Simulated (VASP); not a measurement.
# CoO (Fm-3m) in VASP: a series of runs

Runs on CoO. Level: PBE. Tasks: relaxation of cell and atoms, single point.

Everything below comes from runs of VASP 6.6.1. Logs are shortened: lines on timing, memory, paths and dates and some standing lists are left out, and cuts for length are marked.

## Step 1: The cell of the first run

It takes space group Fm-3m (No. 225, cubic). The conventional cell has a = 4.102 Å, b = 4.102 Å, c = 4.102 Å, α = 90.00°, β = 90.00°, γ = 90.00°. Within 2.7 Å of Co (site symmetry m-3m) lie 6 O at 2.05 Å. O (site symmetry m-3m) has 6 Co at 2.05 Å within 2.7 Å.

## Step 2: Relaxation of cell and atoms, PBE

INCAR reads:

```
PREC = Accurate
ENCUT = 600
EDIFF = 1E-7
ISMEAR = 0
SIGMA = 0.1
LREAL = F
LASPH = T
NELM = 120
ALGO = Normal
ISIF = 3
LWAVE = F
LCHARG = F
GGA = PE
IBRION = 2
NSW = 100
EDIFFG = -0.002
GGA_COMPAT = F
NELMIN = 4
```

KPOINTS reads:

```
regular mesh
0
Gamma
  18 18 18
```

POSCAR reads:

```
CoO
1.0
    0.0000000000      2.0507670440      2.0507670440
    2.0507670440      0.0000000000      2.0507670440
    2.0507670440      2.0507670440      0.0000000000
Co O
1 1
Direct
    0.0000000000      0.0000000000      0.0000000000
    0.5000000000      0.5000000000      0.5000000000
```

Potentials or basis: VASP PAW PBE potentials, release 64 (Co, O).

Run with:

```
$ cat potpaw_PBE.64/Co/POTCAR potpaw_PBE.64/O/POTCAR > POTCAR
$ mpirun -np 1 vasp_std > vasp.out
```

OUTCAR:

```text
PREC = Accurate
   ENCUT = 600
   EDIFF = 1E-7
   ISMEAR = 0
   LREAL = F
   LASPH = T
   NELM = 120
   ISIF = 3
   GGA = PE
   IBRION = 2
   NSW = 100
   EDIFFG = -0.002
   NELMIN = 4

 ion  position               nearest neighbor table
   1  0.000  0.000  0.000-   2 2.05   2 2.05   2 2.05   2 2.05   2 2.05   2 2.05
   2  0.500  0.500  0.500-   1 2.05   1 2.05   1 2.05   1 2.05   1 2.05   1 2.05

  LATTYP: Found a face centered cubic cell.
 ALAT       =     4.1015340880

  Lattice vectors:

 A1 = (   0.0000000000,   2.0507670440,   2.0507670440)
 A2 = (   2.0507670440,   0.0000000000,   2.0507670440)
 A3 = (   2.0507670440,   2.0507670440,   0.0000000000)

Analysis of symmetry for initial positions (statically):
=====================================================================
 Subroutine PRICEL returns:
 Original cell was already a primitive cell.

 Routine SETGRP: Setting up the symmetry group for a
 face centered cubic supercell.

 Subroutine GETGRP returns: Found 48 space group operations
 (whereof 48 operations were pure point group operations)
 out of a pool of 48 trial point group operations.

The static configuration has the point symmetry O_h .

Analysis of symmetry for dynamics (positions and initial velocities):
=====================================================================
 Subroutine PRICEL returns:
 Original cell was already a primitive cell.

 Routine SETGRP: Setting up the symmetry group for a
 face centered cubic supercell.

 Subroutine GETGRP returns: Found 48 space group operations
 (whereof 48 operations were pure point group operations)
 out of a pool of 48 trial point group operations.

The dynamic configuration has the point symmetry O_h .

 Subroutine INISYM returns: Found 48 space group operations
 (whereof 48 operations are pure point group operations),
 and found     1 'primitive' translations

----------------------------------------------------------------------------------------

                                     Primitive cell

  volume of cell :      17.2496

  direct lattice vectors                    reciprocal lattice vectors
     0.000000000  2.050767044  2.050767044    -0.243811213  0.243811213  0.243811213
     2.050767044  0.000000000  2.050767044     0.243811213 -0.243811213  0.243811213
     2.050767044  2.050767044  0.000000000     0.243811213  0.243811213 -0.243811213

  length of vectors
     2.900222567  2.900222567  2.900222567     0.422293408  0.422293408  0.422293408

  position of ions in fractional coordinates (direct lattice)
     0.000000000  0.000000000  0.000000000
     0.500000000  0.500000000  0.500000000

  ion indices of the primitive-cell ions
   primitive index   ion index
                 1           1
                 2           2

----------------------------------------------------------------------------------------

 KPOINTS: regular mesh

Automatic generation of k-mesh.
 Grid dimensions read from file:
 generate k-points for:   18   18   18

 Generating k-lattice:

  Cartesian coordinates                     Fractional coordinates (reciprocal lattice)
    -0.013545067  0.013545067  0.013545067     0.055555556  0.000000000  0.000000000
     0.013545067 -0.013545067  0.013545067     0.000000000  0.055555556  0.000000000
     0.013545067  0.013545067 -0.013545067     0.000000000  0.000000000  0.055555556

  Length of vectors
     0.023460745  0.023460745  0.023460745

  Shift w.r.t. Gamma in fractional coordinates (k-lattice)
     0.000000000  0.000000000  0.000000000

 Subroutine IBZKPT returns following result:
 ===========================================

 Found    195 irreducible k-points:

 Following reciprocal coordinates:
            Coordinates               Weight
  0.000000  0.000000  0.000000      1.000000
  0.055556  0.000000  0.000000      8.000000
  0.111111  0.000000  0.000000      8.000000
  0.166667  0.000000  0.000000      8.000000
  0.222222  0.000000  0.000000      8.000000
  0.277778  0.000000  0.000000      8.000000
[... 16 lines left out ...]
 -0.277778  0.055556  0.000000     24.000000
 -0.222222  0.055556  0.000000     24.000000
 [... further k-points ...]
   k-points           NKPTS =    195   k-points in BZ     NKDIM =    195   number of bands    NBANDS=     11
   number of dos      NEDOS =    301   number of ions     NIONS =      2
   total plane-waves  NPLWV =  13824
   dimension x,y,z NGX =    24 NGY =   24 NGZ =   24
   dimension x,y,z NGXF=    48 NGYF=   48 NGZF=   48
   ions per type =               1   1
   NGX,Y,Z   is equivalent  to a cutoff of  13.76, 13.76, 13.76 a.u.
   NGXF,Y,Z  is equivalent  to a cutoff of  27.51, 27.51, 27.51 a.u.
 SYSTEM =  unknown system
   PREC   = accura    normal or accurate (medium, high low for compatibility)
   ISTART =      0    job   : 0-new  1-cont  2-samecut
   ICHARG =      2    charge: 1-file 2-atom 10-const
   ISPIN  =      1    spin polarized calculation?
   LNONCOLLINEAR =      F non collinear calculations
   LSORBIT =      F    spin-orbit coupling
   LASPH  =      T    aspherical Exc in radial PAW
   ENCUT  =  600.0 eV  44.10 Ry    6.64 a.u.   5.79  5.79  5.79*2*pi/ulx,y,z
   NELM   =    120;   NELMIN=  4; NELMDL= -5     # of ELM steps
   EDIFF  = 0.1E-06   stopping-criterion for ELM
   LREAL  =      F    real-space projection
   EDIFFG = -.2E-02   stopping-criterion for IOM
   NSW    =    100    number of steps for IOM
   IBRION =      2    ionic relax: 0-MD 1-quasi-New 2-CG
   NFREE  =      1    steps in history (QN), initial steepest desc. (CG)
   ISIF   =      3    stress and relaxation
   ISYM   =      2    0-nonsym 1-usesym 2-fastsym
   POTIM  = 0.5000    time-step for ionic-motion
   TEBEG  =    0.0;   TEEND  =   0.0 temperature during run
   PSTRESS=    0.0 pullay stress
   NELECT =      15.0000    total number of electrons
   NUPDOWN=      -1.0000    fix difference up-down
   EMIN   =  10.00;   EMAX   =-10.00  energy-range for DOS
   EFERMI =   0.00;   METHOD = LEGACY
   ISMEAR =     0;   SIGMA  =   0.10  broadening in eV -4-tet -1-fermi 0-gaus
   EFERMI_NEDOS =   21; number of points for ismear=-14 and -15
   IALGO  =     38    algorithm
   IMIX   =      4    mixing-type and parameters
     AMIX     =   0.40;   BMIX     =  1.00
     AMIX_MAG =   1.60;   BMIX_MAG =  1.00
  volume/ion in A,a.u.               =       8.62        58.20
  Fermi-wavevector in a.u.,A,eV,Ry     =   1.562592  2.952871 33.221259  2.441694
  Thomas-Fermi vector in A             =   2.665488
   LORBIT       =      0    0 simple, 1 ext, 2 COOP (PROOUT), +10 PAW based schemes
   GGA     = PE    functional components
   LHFCALC =     F    Hartree Fock is set to
   AEXX    =    0.0000 exact exchange contribution
   IVDW    =     0    specifies the selected vdW correction
   LEPSILON=     F    determine dielectric tensor
   LRPA    =     F    only Hartree local field effects (RPA)
 conjugate gradient relaxation of ions
 non-spin polarized calculation
 Gauss-broadening in eV      SIGMA  =   0.10
  energy-cutoff  :      600.00
  volume of cell :       17.25
 maximum number of plane-waves:       589
   NGX = 11   NGY = 11   NGZ = 11

--------------------------------------- Ionic step        1  -------------------------------------------

 number of electron      15.0000002 magnetization

 Free energy of the ion-electron system (eV)
  ---------------------------------------------------
  ext. energy  EPLUGINS =         0.00000000
  ---------------------------------------------------
  free energy    TOTEN  =       -12.72371135 eV

  energy without entropy =      -12.71120863  energy(sigma->0) =      -12.71745999

------------------------ aborting loop because EDIFF is reached ----------------------------------------

  FORCE on cell =-STRESS in cart. coord.  units (eV):
  Direction    XX          YY          ZZ          XY          YZ          ZX
  --------------------------------------------------------------------------------------
  -------------------------------------------------------------------------------------
  Total       -0.0178609     -0.0178609     -0.0178609      0.0000000      0.0000000     -0.0000000
  in kB       -1.6589590     -1.6589590     -1.6589590      0.0000000      0.0000000     -0.0000000
  external PRESSURE =      -1.6589590 kB  Pullay stress =       0.0000000 kB
[... 57 lines left out ...]
  energy  without entropy=      -12.7112472323  energy(sigma->0) =      -12.71747673

--------------------------------------- Ionic step        3  -------------------------------------------

 number of electron      15.0000002 magnetization

 Free energy of the ion-electron system (eV)
  ---------------------------------------------------
  ext. energy  EPLUGINS =         0.00000000
  ---------------------------------------------------
  free energy    TOTEN  =       -12.72371407 eV

  energy without entropy =      -12.71122740  energy(sigma->0) =      -12.71747073

 E-fermi :   9.4524     XC(G=0): -13.0883

 val. band max:        9.4495024627   @ k =   0.4444   0.4444   0.0000
 cond. band min:       9.4525139156   @ k =   0.3333   0.1667   0.0000
 fundamental gap:      0.0030114529
 Fermi energy:         9.4524239708

 k-point     1 :       0.0000    0.0000    0.0000
  band No.  band energies     occupation
      1     -11.9611      2.00000
      2       5.6258      2.00000
      3       5.6258      2.00000
      4       5.6258      2.00000
      5       7.7348      2.00000
      6       7.7348      2.00000
      7       7.7348      2.00000
      8       8.1987      2.00000
      9       8.1988      2.00000
     10      11.3727      0.00000
     11      26.8216      0.00000
[... 309 lines left out ...]
 k-point    24 :      -0.2222    0.0556    0.0000
  band No.  band energies     occupation
      1     -11.3034      2.00000
      2       2.6747      2.00000
      3       4.0878      2.00000
      4       4.2734      2.00000
      5       8.1668      2.00000
      6       8.2529      2.00000
      7       8.5010      2.00000
      8       9.5641      0.11433
      9      10.1920      0.00000
     10      14.0090      0.00000
     11      22.2729      0.00000

 [... further k-points ...]

------------------------ aborting loop because EDIFF is reached ----------------------------------------

  FORCE on cell =-STRESS in cart. coord.  units (eV):
  Direction    XX          YY          ZZ          XY          YZ          ZX
  --------------------------------------------------------------------------------------
  -------------------------------------------------------------------------------------
  Total       -0.0002655     -0.0002655     -0.0002655      0.0000000      0.0000000      0.0000000
  in kB       -0.0246703     -0.0246703     -0.0246703      0.0000000      0.0000000      0.0000000
  external PRESSURE =      -0.0246703 kB  Pullay stress =       0.0000000 kB
[... 17 lines left out ...]
  FREE ENERGIE OF THE ION-ELECTRON SYSTEM (eV)
  ---------------------------------------------------
  free  energy   TOTEN  =       -12.7237140692 eV

  energy  without entropy=      -12.7112273993  energy(sigma->0) =      -12.71747073

 reached required accuracy - stopping structural energy minimisation
```

Wall time 1.7 min (1 thread of Intel Xeon 8481C, shared host); peak memory 0.18 GiB.

Results:

```
Free energy                           : -12.7237 eV
Relaxed volume                        : 8.62 Å³/atom
Relaxed cell                          : a = 2.900 Å, b = 2.900 Å, c = 2.900 Å, α = 60.00°, β = 60.00°, γ = 60.00°
Space group after relaxing (to 0.1 Å) : Fm-3m (No. 225)
Energy gained by relaxing             : 0.0 meV/atom
Ionic steps                           : 3
Pressure after relaxing               : 0.0 GPa
Band gap on the k mesh                : zero (an odd number of electrons rules out a gap without spin polarisation)
```

Final structure:
```yaml
crystal:
  lattice:
    - [0.00000, 2.05045, 2.05045]
    - [2.05045, 0.00000, 2.05045]
    - [2.05045, 2.05045, 0.00000]
  atoms:
    - { symbol: Co, position: [0.00000, 0.00000, 0.00000] }
    - { symbol: O, position: [0.50000, 0.50000, 0.50000] }
```

Caveat: an odd number of electrons without spin polarisation forces a metal; a magnetic or distorted state may lie lower; the run has no spin polarisation; semilocal functionals often make such compounds metallic where correlation or magnetic order opens a gap, which also shifts bond lengths. With open d or f shells a metallic result of PBE can be an artefact of self-interaction; +U or a hybrid may open a gap.

## Step 3: Relaxation of cell and atoms, PBE

This run uses another cell than the first one, of 9.68 Å³/atom.

INCAR reads:

```
SYSTEM = CoO
ALGO = Normal ; EDIFF = 1E-7
EDIFFG = -0.05 ; ENCUT = 600
GGA = PE ; GGA_COMPAT = .False.
IBRION = 2 ; ISIF = 3
ISMEAR = 0 ; LASPH = .True.
LCHARG = .False. ; LREAL = .False.
LWAVE = .False. ; NELM = 120
NELMIN = 4 ; NSW = 100
PREC = Accurate ; SIGMA = 0.1
```

KPOINTS reads:

```
k-points
0
Gamma
  8 8 8
  0 0 0
```

POSCAR reads:

```
CoO
1.0
    0.0000000000      2.1315000000      2.1315000000
    2.1315000000      0.0000000000      2.1315000000
    2.1315000000      2.1315000000      0.0000000000
Co O
1 1
Direct
    0.0000000000      0.0000000000      0.0000000000
    0.5000000000      0.5000000000      0.5000000000
```

Potentials or basis: VASP PAW PBE potentials, release 64 (Co, O).

Run with:

```
$ cat potpaw_PBE.64/Co/POTCAR potpaw_PBE.64/O/POTCAR > POTCAR
$ mpirun -np 1 vasp_std > vasp.out
```

It took 17 s on 1 thread of Intel Xeon 8481C, shared host; peak memory 0.15 GiB.

It converged, with:

- Free energy: -12.7370 eV
- Relaxed volume: 8.62 Å³/atom
- Relaxed cell: a = 2.899 Å, b = 2.899 Å, c = 2.899 Å, α = 60.00°, β = 60.00°, γ = 60.00°
- Space group after relaxing (to 0.1 Å): Fm-3m (No. 225)
- Energy gained by relaxing: 75.9 meV/atom
- Ionic steps: 3
- Pressure after relaxing: -0.1 GPa
- Band gap on the k mesh: zero (an odd number of electrons rules out a gap without spin polarisation)

The path:
| step | energy change (eV) | largest force (eV/Å) | pressure (GPa) | volume (Å³) |
| --- | --- | --- | --- | --- |
| 1 | 0.0000 | 0.0000 | -20.28 | 19.37 |
| 2 | -0.0957 | 0.0000 | 17.50 | 16.13 |
| 3 | -0.1517 | 0.0000 | -0.14 | 17.23 |

Final structure:
```xyz
2
Lattice="0.0000 2.0502 2.0502 2.0502 0.0000 2.0502 2.0502 2.0502 0.0000" Properties=species:S:1:pos:R:3 pbc="T T T"
Co    0.0000    0.0000    0.0000
O     2.0502    2.0502    2.0502
```

Levels at points of the mesh, in eV from the Fermi level:
```csv
k point,band 5,band 6,band 7,band 8,band 9,band 10,band 11
"(0.00, 0.00, 0.00)",-1.74,-1.74,-1.74,-1.27,-1.27,1.90,17.35
"(0.50, 0.00, 0.00)",-0.65,-0.65,-0.30,1.79,1.79,5.55,10.68
"(0.50, 0.50, 0.00)",-3.03,-0.76,-0.30,-0.30,-0.09,7.28,10.60
```

Caveat: an odd number of electrons without spin polarisation forces a metal; a magnetic or distorted state may lie lower; the run has no spin polarisation; semilocal functionals often make such compounds metallic where correlation or magnetic order opens a gap, which also shifts bond lengths. Spin polarisation is off, so any magnetic state and its effect on volume and gap are missing.

[end of part 1 of 2]

The gap in the log of VASP goes by the Fermi energy; the results here count the filled bands.